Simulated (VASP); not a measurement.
# Ba7Hf8O23 (a cell with a defect) in VASP: notebook

The runs below take Ba7Hf8O23 (a cell with a defect) through single point, relaxation of the atoms, with PBEsol, HSE06.

Program: VASP 6.6.1. These are calculated values, not measurements. Logs are shortened: lines on timing, memory, paths and dates and some standing lists are left out, and cuts for length are marked.

## 1. The cell of the first run

The cell holds a defect, 38 atoms: a = 8.315 Å, b = 8.315 Å, c = 8.315 Å, α = 90.00°, β = 90.00°, γ = 90.00°.

## 2. Single point, PBEsol

Contents of INCAR:

```
PREC     = Accurate       # precision mode
ENCUT    = 520            # plane-wave cutoff, eV
EDIFF    = 1E-6           # SCF threshold, eV
ISMEAR   = -1             # smearing method
SIGMA    = 0.05           # smearing width, eV
LREAL    = Auto         
LASPH    = True           # aspherical terms in the spheres
NELM     = 120            # most SCF steps
ALGO     = Normal         # electronic algorithm
ISIF     = 2              # what is computed and relaxed
LWAVE    = False          # write WAVECAR
LCHARG   = False          # write CHGCAR
GGA      = PS             # functional
ISYM     = -1           
NBANDS   = 169            # bands
GGA_COMPAT= False
```

Contents of KPOINTS:

```
explicit points
1
Reciprocal
  0.25000000   0.25000000   0.25000000 1
```

Contents of POSCAR:

```
Ba7Hf8O23
1.0
    8.3151870000      0.0000000000      0.0000000000
    0.0000000000      8.3151870000      0.0000000000
    0.0000000000      0.0000000000      8.3151870000
Ba Hf O
7 8 23
Direct
    0.9911710000      0.9916530000      0.9990890000
    0.9911810000      0.9916510000      0.4999280000
    0.9903840000      0.5070540000      0.0002190000
    0.9805810000      0.5062190000      0.5000470000
    0.5065280000      0.9909360000      0.0001860000
    0.5057540000      0.9812450000      0.5000370000
    0.5070200000      0.5073960000      0.0011740000
    0.2530520000      0.2535830000      0.2684280000
    0.2532950000      0.2538490000      0.7319050000
    0.2504900000      0.7469590000      0.2488680000
    0.2507960000      0.7467150000      0.7512150000
    0.7465680000      0.2510220000      0.2489190000
    0.7462070000      0.2512650000      0.7512390000
    0.7455970000      0.7461200000      0.2530130000
    0.7454360000      0.7459730000      0.7470720000
    0.2446060000      0.2454510000      0.5001390000
    0.2472900000      0.7566280000      0.0001550000
    0.2438180000      0.7660300000      0.5002090000
    0.7558610000      0.2480010000      0.0001870000
    0.7655050000      0.2443060000      0.5002870000
    0.7509310000      0.7514180000      0.0002730000
    0.7576310000      0.7582730000      0.5002900000
    0.0074620000      0.2497900000      0.2322790000
    0.0082960000      0.2505010000      0.7691460000
    0.9996300000      0.7506950000      0.2525660000
    0.9997500000      0.7511060000      0.7481710000
    0.4941900000      0.2456530000      0.2188880000
    0.4949650000      0.2466080000      0.7803920000
    0.4988950000      0.7602890000      0.2440480000
    0.4990530000      0.7607980000      0.7566040000
    0.2490770000      0.0080520000      0.2323090000
    0.2498230000      0.0088370000      0.7688590000
    0.2452700000      0.4947080000      0.2186570000
    0.2461710000      0.4955500000      0.7805230000
    0.7503000000      0.0002160000      0.2525490000
    0.7506800000      0.0002560000      0.7483310000
    0.7595370000      0.4995130000      0.2441920000
    0.7602130000      0.4995680000      0.7565620000
```

Potentials or basis: VASP PAW PBE potentials, release 64 (Ba_sv, Hf_pv, O).

The run is started by

```sh
$ cat potpaw_PBE.64/Ba_sv/POTCAR potpaw_PBE.64/Hf_pv/POTCAR potpaw_PBE.64/O/POTCAR > POTCAR
$ mpirun -np 1 vasp_std > vasp.out
```

OUTCAR:

```text
PREC = Accurate
   ENCUT = 520
   EDIFF = 1E-6
   ISMEAR = -1
   LREAL = Auto
   LASPH = True
   NELM = 120
   ISIF = 2
   GGA = PS
   ISYM = -1

 ion  position               nearest neighbor table
   1  0.991  0.992  0.999-  21 2.83  24 2.88  32 2.88  36 2.89  17 2.89  26 2.89  19 2.89  31 2.89
                            23 2.90  35 2.91  25 2.91  15 3.57  14 3.58  13 3.61  11 3.61  10 3.62
   2  0.991  0.992  0.500-  22 2.75  18 2.82  20 2.82  35 2.87  25 2.87  26 2.88  36 2.88  16 2.98
                            31 3.09  23 3.09  32 3.11  24 3.11  14 3.54  15 3.55  12 3.63  10 3.63
   3  0.990  0.507  0.000-  38 2.79  33 2.79  37 2.79  34 2.81  21 2.84  24 2.87  23 2.88  19 2.91
                            25 2.92  26 2.92  17 2.98  14 3.54  15 3.54  12 3.59  10 3.60  13 3.60
   4  0.981  0.506  0.500-  22 2.80  37 2.81  38 2.81  20 2.82  25 2.90  26 2.90  18 3.08  16 3.09
                            23 3.09  24 3.10  34 3.21  33 3.21  14 3.47  15 3.47  12 3.56  13 3.56
   5  0.507  0.991  0.000-  30 2.79  29 2.79  27 2.79  28 2.81  21 2.85  32 2.88  31 2.89  17 2.91
                            36 2.92  35 2.92  19 2.98  14 3.54  15 3.54  10 3.60  11 3.60  12 3.60
   6  0.506  0.981  0.500-  22 2.80  29 2.81  30 2.81  18 2.82  35 2.90  36 2.90  20 3.07  16 3.09
                            31 3.09  32 3.09  27 3.21  28 3.21  15 3.47  14 3.47  11 3.56  10 3.56
   7  0.507  0.507  0.001-  33 2.83  27 2.83  34 2.84  28 2.84  21 2.87  37 2.91  29 2.92  38 2.93
                            30 2.93  19 2.99  17 2.99  14 3.50  15 3.51  12 3.57  10 3.57  13 3.58
   8  0.253  0.254  0.268-  16 1.93  27 2.05  33 2.05  31 2.06  23 2.06   2 3.63   6 3.64   4 3.64
                             7 3.72   3 3.77   5 3.77   1 3.81   9 3.85
   9  0.253  0.254  0.732-  16 1.93  28 2.05  34 2.05  32 2.06  24 2.06   2 3.64   6 3.64   4 3.64
                             7 3.73   5 3.77   3 3.77   1 3.80   8 3.85
  10  0.250  0.747  0.249-  29 2.07  17 2.07  25 2.09  18 2.10  33 2.11  31 2.18   6 3.56   7 3.57
                             5 3.60   3 3.60   1 3.62   2 3.63   4 3.66
  11  0.251  0.747  0.751-  30 2.07  17 2.07  26 2.09  18 2.09  34 2.10  32 2.18   6 3.56   7 3.58
                             5 3.60   3 3.60   1 3.61   2 3.63   4 3.66
  12  0.747  0.251  0.249-  37 2.07  19 2.07  35 2.09  20 2.10  27 2.11  23 2.17   4 3.56   7 3.57
                             3 3.59   5 3.60   1 3.62   2 3.63   6 3.66
  13  0.746  0.251  0.751-  38 2.07  19 2.07  36 2.09  20 2.09  28 2.10  24 2.18   4 3.56   7 3.58
                             3 3.60   5 3.60   1 3.61   2 3.63   6 3.66
  14  0.746  0.746  0.253-  37 2.06  29 2.06  22 2.06  21 2.10  25 2.11  35 2.11   4 3.47   6 3.47
                             7 3.50   3 3.54   5 3.54   2 3.54   1 3.58
  15  0.745  0.746  0.747-  30 2.05  38 2.05  22 2.06  21 2.11  36 2.11  26 2.12   4 3.47   6 3.47
                             7 3.51   5 3.54   3 3.54   2 3.55   1 3.57
  16  0.245  0.245  0.500-   8 1.93   9 1.93   2 2.98   4 3.09   6 3.09
  17  0.247  0.757  0.000-  10 2.07  11 2.07   1 2.89   5 2.91   3 2.98   7 2.99
  18  0.244  0.766  0.500-  11 2.09  10 2.10   2 2.82   6 2.82   4 3.08
  19  0.756  0.248  0.000-  12 2.07  13 2.07   1 2.89   3 2.91   5 2.98   7 2.99
  20  0.766  0.244  0.500-  13 2.09  12 2.10   2 2.82   4 2.82   6 3.07
  21  0.751  0.751  0.000-  14 2.10  15 2.11   1 2.83   3 2.84   5 2.85   7 2.87
  22  0.758  0.758  0.500-  15 2.06  14 2.06   2 2.75   6 2.80   4 2.80
  23  0.007  0.250  0.232-   8 2.06  12 2.17   3 2.88   1 2.90   4 3.09   2 3.09
  24  0.008  0.251  0.769-   9 2.06  13 2.18   3 2.87   1 2.88   4 3.10   2 3.11
  25  1.000  0.751  0.253-  10 2.09  14 2.11   2 2.87   4 2.90   1 2.91   3 2.92
  26  1.000  0.751  0.748-  11 2.09  15 2.12   2 2.88   1 2.89   4 2.90   3 2.92
  27  0.494  0.246  0.219-   8 2.05  12 2.11   5 2.79   7 2.83   6 3.21
  28  0.495  0.247  0.780-   9 2.05  13 2.10   5 2.81   7 2.84   6 3.21
  29  0.499  0.760  0.244-  14 2.06  10 2.07   5 2.79   6 2.81   7 2.92
  30  0.499  0.761  0.757-  15 2.05  11 2.07   5 2.79   6 2.81   7 2.93
  31  0.249  0.008  0.232-   8 2.06  10 2.18   5 2.89   1 2.89   6 3.09   2 3.09
  32  0.250  0.009  0.769-   9 2.06  11 2.18   5 2.88   1 2.88   6 3.09   2 3.11
  33  0.245  0.495  0.219-   8 2.05  10 2.11   3 2.79   7 2.83   4 3.21
  34  0.246  0.496  0.781-   9 2.05  11 2.10   3 2.81   7 2.84   4 3.21
  35  0.750  0.000  0.253-  12 2.09  14 2.11   2 2.87   6 2.90   1 2.91   5 2.92
  36  0.751  0.000  0.748-  13 2.09  15 2.11   2 2.88   1 2.89   6 2.90   5 2.92
  37  0.760  0.500  0.244-  14 2.06  12 2.07   3 2.79   4 2.81   7 2.91
  38  0.760  0.500  0.757-  15 2.05  13 2.07   3 2.79   4 2.81   7 2.93

IMPORTANT INFORMATION: All symmetrisations will be switched off!
NOSYMM: (Re-)initialisation of all symmetry stuff for point group C_1.

----------------------------------------------------------------------------------------

                                     Primitive cell

  volume of cell :     574.9314

  direct lattice vectors                    reciprocal lattice vectors
     8.315187000  0.000000000  0.000000000     0.120261877  0.000000000  0.000000000
     0.000000000  8.315187000  0.000000000     0.000000000  0.120261877  0.000000000
     0.000000000  0.000000000  8.315187000     0.000000000  0.000000000  0.120261877

  length of vectors
     8.315187000  8.315187000  8.315187000     0.120261877  0.120261877  0.120261877

  position of ions in fractional coordinates (direct lattice)
     0.991171000  0.991653000  0.999089000
     0.991181000  0.991651000  0.499928000
     0.990384000  0.507054000  0.000219000
     0.980581000  0.506219000  0.500047000
     0.506528000  0.990936000  0.000186000
     0.505754000  0.981245000  0.500037000
[... 30 lines left out ...]
     0.759537000  0.499513000  0.244192000
     0.760213000  0.499568000  0.756562000

  ion indices of the primitive-cell ions
   primitive index   ion index
                 1           1
                 2           2
                 3           3
                 4           4
                 5           5
                 6           6
[... 30 lines left out ...]
                37          37
                38          38

----------------------------------------------------------------------------------------

 KPOINTS: explicit points

Read explicit list of k-points.

 Found      1 k-points:

 Following reciprocal coordinates:
            Coordinates               Weight
  0.250000  0.250000  0.250000      1.000000
   k-points           NKPTS =      1   k-points in BZ     NKDIM =      1   number of bands    NBANDS=    169
   number of dos      NEDOS =    301   number of ions     NIONS =     38
   total plane-waves  NPLWV = 262144
   dimension x,y,z NGX =    64 NGY =   64 NGZ =   64
   dimension x,y,z NGXF=   128 NGYF=  128 NGZF=  128
   ions per type =               7   8  23
   NGX,Y,Z   is equivalent  to a cutoff of  12.80, 12.80, 12.80 a.u.
   NGXF,Y,Z  is equivalent  to a cutoff of  25.59, 25.59, 25.59 a.u.
 SYSTEM =  unknown system
   PREC   = accura    normal or accurate (medium, high low for compatibility)
   ISTART =      0    job   : 0-new  1-cont  2-samecut
   ICHARG =      2    charge: 1-file 2-atom 10-const
   ISPIN  =      1    spin polarized calculation?
   LNONCOLLINEAR =      F non collinear calculations
   LSORBIT =      F    spin-orbit coupling
   LASPH  =      T    aspherical Exc in radial PAW
   ENCUT  =  520.0 eV  38.22 Ry    6.18 a.u.  15.46 15.46 15.46*2*pi/ulx,y,z
   NELM   =    120;   NELMIN=  2; NELMDL= -5     # of ELM steps
   EDIFF  = 0.1E-05   stopping-criterion for ELM
   LREAL  =      T    real-space projection
   EDIFFG = 0.1E-04   stopping-criterion for IOM
   NSW    =      0    number of steps for IOM
   IBRION =     -1    ionic relax: 0-MD 1-quasi-New 2-CG
   NFREE  =      0    steps in history (QN), initial steepest desc. (CG)
   ISIF   =      2    stress and relaxation
   ISYM   =     -1    0-nonsym 1-usesym 2-fastsym
   POTIM  = 0.5000    time-step for ionic-motion
   TEBEG  =    0.0;   TEEND  =   0.0 temperature during run
   PSTRESS=    0.0 pullay stress
   NELECT =     288.0000    total number of electrons
   NUPDOWN=      -1.0000    fix difference up-down
   EMIN   =  10.00;   EMAX   =-10.00  energy-range for DOS
   EFERMI =   0.00;   METHOD = LEGACY
   ISMEAR =    -1;   SIGMA  =   0.05  broadening in eV -4-tet -1-fermi 0-gaus
   EFERMI_NEDOS =   21; number of points for ismear=-14 and -15
   IALGO  =     38    algorithm
   IMIX   =      4    mixing-type and parameters
     AMIX     =   0.40;   BMIX     =  1.00
     AMIX_MAG =   1.60;   BMIX_MAG =  1.00
  volume/ion in A,a.u.               =      15.13       102.10
  Fermi-wavevector in a.u.,A,eV,Ry     =   1.300170  2.456966 22.999878  1.690443
  Thomas-Fermi vector in A             =   2.431387
   LORBIT       =      0    0 simple, 1 ext, 2 COOP (PROOUT), +10 PAW based schemes
   GGA     = PS    functional components
   LHFCALC =     F    Hartree Fock is set to
   AEXX    =    0.0000 exact exchange contribution
   IVDW    =     0    specifies the selected vdW correction
   LEPSILON=     F    determine dielectric tensor
   LRPA    =     F    only Hartree local field effects (RPA)
 non-spin polarized calculation
  energy-cutoff  :      520.00
  volume of cell :      574.93
 maximum number of plane-waves:     15468
 NGX is ok and might be reduce to    64
   NGX = 31   NGY = 31   NGZ = 31

 number of electron     288.0000048 magnetization

 Free energy of the ion-electron system (eV)
  ---------------------------------------------------
  ext. energy  EPLUGINS =         0.00000000
  ---------------------------------------------------
  free energy    TOTEN  =      -347.16481048 eV

  energy without entropy =     -347.16481048  energy(sigma->0) =     -347.16481048

 E-fermi :   2.9872     XC(G=0): -10.7005

 val. band max:        1.7587808984   @ k =   0.2500   0.2500   0.2500
 cond. band min:       4.7508053795   @ k =   0.2500   0.2500   0.2500
 fundamental gap:      2.9920244810
 Fermi energy:         2.9871578060

 k-point     1 :       0.2500    0.2500    0.2500
  band No.  band energies     occupation
      1     -27.7178      2.00000
      2     -27.5403      2.00000
      3     -27.2506      2.00000
      4     -27.2436      2.00000
      5     -27.2269      2.00000
      6     -27.2205      2.00000
[... 148 lines left out ...]
    155       7.3862      0.00000
    156       7.5479      0.00000
 [bands above 156 left out]

------------------------ aborting loop because EDIFF is reached ----------------------------------------

  FORCE on cell =-STRESS in cart. coord.  units (eV):
  Direction    XX          YY          ZZ          XY          YZ          ZX
  --------------------------------------------------------------------------------------
  -------------------------------------------------------------------------------------
  Total       -8.6692664     -8.6587591     -1.7026236     -2.1520392     -1.5076309     -1.5050167
  in kB      -24.1588842    -24.1296030     -4.7447481     -5.9971469     -4.2013566     -4.1940716
  external PRESSURE =     -17.6777451 kB  Pullay stress =       0.0000000 kB

 VOLUME and BASIS-vectors are now :
 -----------------------------------------------------------------------------
  energy-cutoff  :      520.00
  volume of cell :      574.93
      direct lattice vectors                 reciprocal lattice vectors
     8.315187000  0.000000000  0.000000000     0.120261877  0.000000000  0.000000000
     0.000000000  8.315187000  0.000000000     0.000000000  0.120261877  0.000000000
     0.000000000  0.000000000  8.315187000     0.000000000  0.000000000  0.120261877

 POSITION                                       TOTAL-FORCE (eV/Angst)
 -----------------------------------------------------------------------------------
      8.24177      8.24578      8.30761         0.017510      0.016936     -0.001982
      8.24186      8.24576      4.15699         0.071501      0.068109      0.009038
      8.23523      4.21625      0.00182         0.018754     -0.000221     -0.001541
      8.15371      4.20931      4.15798         0.099208     -0.038208      0.003738
      4.21188      8.23982      0.00155        -0.001880      0.017837      0.003379
      4.20544      8.15924      4.15790        -0.043028      0.095549      0.000263
[... 30 lines left out ...]
      6.31569      4.15354      2.03050        -0.066525     -0.004487      0.027927
      6.32131      4.15400      6.29095        -0.065399     -0.001574     -0.033047
 -----------------------------------------------------------------------------------
    total drift:                                0.011294      0.025014      0.002769

  FREE ENERGIE OF THE ION-ELECTRON SYSTEM (eV)
  ---------------------------------------------------
  free  energy   TOTEN  =      -347.1648104777 eV

  energy  without entropy=     -347.1648104776  energy(sigma->0) =     -347.16481048
```

It took 3.6 min on 1 thread of Intel Xeon 6975P-C (Granite Rapids), shared host; peak memory 0.58 GiB.

Results:

- Free energy: -347.1648 eV
- Pressure: -1.8 GPa
- Largest force: 0.106 eV/Å
- Band gap on the k mesh: 2.99 eV

Forces in eV/Å, atoms in the order of the input:
```
Ba   0.018  0.017 -0.002
Ba   0.072  0.068  0.009
Ba   0.019  0.000 -0.002
Ba   0.099 -0.038  0.004
Ba  -0.002  0.018  0.003
Ba  -0.043  0.096  0.000
Ba   0.004  0.007 -0.004
Hf  -0.012 -0.013  0.027
Hf  -0.011 -0.005 -0.015
Hf   0.001  0.025 -0.019
Hf   0.009  0.006  0.031
Hf   0.011 -0.002 -0.022
Hf   0.008  0.017  0.035
Hf   0.006  0.014  0.007
Hf   0.003 -0.004 -0.002
O    0.024  0.023 -0.004
O    0.005 -0.033  0.003
O    0.019 -0.083 -0.005
O   -0.031  0.004  0.006
O   -0.079  0.015 -0.009
O   -0.012 -0.012  0.009
O   -0.054 -0.053 -0.007
O    0.011  0.000  0.056
O    0.013 -0.001 -0.067
O    0.007 -0.007 -0.005
O    0.004 -0.012  0.001
O    0.002  0.030  0.094
O    0.011  0.017 -0.098
O    0.007 -0.070  0.029
O    0.000 -0.062 -0.033
O   -0.001  0.009  0.059
O    0.005  0.015 -0.063
O    0.024  0.002  0.094
O    0.018  0.005 -0.099
O   -0.008  0.006 -0.007
O   -0.015  0.008 -0.001
O   -0.067 -0.004  0.028
O   -0.065 -0.002 -0.033
```

Levels at points of the mesh, in eV from the valence-band top:
```csv
k point,band 141,band 142,band 143,band 144,band 145,band 146,band 147,band 148
"(0.25, 0.25, 0.25)",-0.12,-0.10,-0.02,0.00,2.99,4.33,4.37,4.47
```

Caveat: the PAW data sets were made with another functional, which shifts forces and pressure a little; spin-orbit coupling is left out, which moves the levels of the heavy elements.

## 3. Single point, HSE06

POSCAR is that of step 2.

Contents of INCAR.step1:

```
PREC = Accurate
ENCUT = 520
EDIFF = 1E-5
ISMEAR = -1
SIGMA = 0.05
LREAL = Auto
LASPH = True
NELM = 120
ALGO = Normal
ISIF = 2
LWAVE = True
GGA = PE
ISYM = -1
NBANDS = 169
GGA_COMPAT = False
```

Contents of INCAR.step2:

```
PREC = Accurate
ENCUT = 520
EDIFF = 1E-6
ISMEAR = -1
SIGMA = 0.05
LREAL = Auto
LASPH = True
NELM = 120
ALGO = Normal
ISIF = 2
LWAVE = False
LCHARG = True
GGA = PE
LHFCALC = True
HFSCREEN = 0.2079
PRECFOCK = Fast
LELF = True
LVHAR = True
ISTART = 1
ISYM = -1
NBANDS = 169
GGA_COMPAT = False
```

KPOINTS is that of step 2.

Potentials or basis: VASP PAW PBE potentials, release 64 (Ba_sv, Hf_pv, O).

The run is started by

```sh
$ cat potpaw_PBE.64/Ba_sv/POTCAR potpaw_PBE.64/Hf_pv/POTCAR potpaw_PBE.64/O/POTCAR > POTCAR
$ cp INCAR.step1 INCAR
$ mpirun -np 1 vasp_std > vasp.out
$ cp INCAR.step2 INCAR
$ mpirun -np 1 vasp_std > vasp.out
```

Wall time 16 min (1 thread of Intel Xeon 6975P-C (Granite Rapids), shared host); peak memory 0.78 GiB.

The run converged. Its results:

* Free energy: -395.9456 eV
* Pressure: -1.0 GPa
* Largest force: 0.180 eV/Å
* Band gap on the k mesh: 4.43 eV

Forces in eV/Å, atoms in the order of the input:
```
Ba   0.019  0.018  0.006
Ba   0.085  0.082  0.009
Ba   0.019  0.001 -0.004
Ba   0.125 -0.041  0.005
Ba  -0.001  0.018  0.001
Ba  -0.046  0.122  0.001
Ba   0.016  0.020 -0.012
Hf   0.007  0.005  0.173
Hf   0.009  0.016 -0.167
Hf   0.033  0.023 -0.025
Hf   0.041  0.009  0.038
Hf   0.008  0.030 -0.028
Hf   0.010  0.050  0.042
Hf  -0.018 -0.010  0.028
Hf  -0.018 -0.025 -0.015
O    0.048  0.046 -0.004
O    0.010 -0.061  0.005
O    0.027 -0.136 -0.005
O   -0.058  0.008  0.008
O   -0.132  0.023 -0.009
O   -0.023 -0.022  0.009
O   -0.085 -0.084 -0.009
O    0.113  0.006  0.079
O    0.112 -0.001 -0.094
O    0.026 -0.020 -0.007
O    0.025 -0.025 -0.001
O   -0.086  0.042  0.153
O   -0.084  0.021 -0.145
O    0.000 -0.102  0.047
O   -0.005 -0.098 -0.055
O    0.006  0.112  0.081
O    0.006  0.114 -0.089
O    0.036 -0.086  0.153
O    0.022 -0.089 -0.146
O   -0.021  0.025 -0.009
O   -0.028  0.029 -0.002
O   -0.099 -0.011  0.045
O   -0.102 -0.007 -0.054
```

Stress tensor (GPa, compression positive):
```
-1.73 -0.55 -0.36
-0.55 -1.72 -0.36
-0.36 -0.36  0.37
```

Levels at points of the mesh, in eV from the valence-band top:
```csv
k point,band 140,band 141,band 142,band 143,band 144,band 145,band 146,band 147,band 148,band 149
"(0.25, 0.25, 0.25)",-0.23,-0.11,-0.08,-0.02,0.00,4.43,5.99,6.03,6.14,6.30
```

Caveat: the PAW data sets were made with another functional, which shifts forces and pressure a little; spin-orbit coupling is left out, which moves the levels of the heavy elements.

[end of part 1 of 2]
